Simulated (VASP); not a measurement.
## NaB3: single point with PBE

Crystal: NaB3.

```
Na B
1.0
     3.29700    0.00000    0.00000
     0.00000    3.29700    0.00000
     0.00000    0.00000    3.29700
Na B
1 3
Direct
  0.00000 0.00000 0.00000
  0.00000 0.50000 0.50000
  0.50000 0.00000 0.50000
  0.50000 0.50000 0.00000
```

The cell was built from a structure type or drawn by symmetry, and may not be a known phase.

```yaml
Program: VASP 6.6.1
Task: single point
Functional: PBE
Potentials_or_basis: VASP PAW PBE potentials, release 64 (Na_pv, B)
Cutoff: 520 eV
k_mesh: 6 × 6 × 6
Occupations: gaussian, width 0.1 eV
Spin: no spin polarisation
Dipole_correction: no
Further_INCAR_settings: ALGO = Normal; EDIFF = 1e-07; NBANDS = 16
```

```
Pressure               : 0.3 GPa
Band gap on the k mesh : zero (bands 8 and 9 overlap by 5.61 eV)
```

Levels at points of the mesh, in eV from the Fermi level:
```csv
k point,band 6,band 7,band 8,band 9,band 10,band 11
"(0.00, 0.00, 0.00)",-2.64,-2.64,-0.75,-0.75,4.88,4.88
"(0.50, 0.00, 0.00)",-1.17,-1.17,1.26,1.32,1.70,1.70
"(0.50, 0.50, 0.00)",-6.66,-4.71,1.76,1.76,1.90,3.54
"(0.50, 0.50, 0.50)",-4.73,-4.73,-3.66,-3.66,-3.66,7.35
```

Wall time 5.6 s on 1 thread of AMD EPYC 9R45 96-Core Processor (Zen 5), with other jobs on the host, peak memory 0.12 GiB.
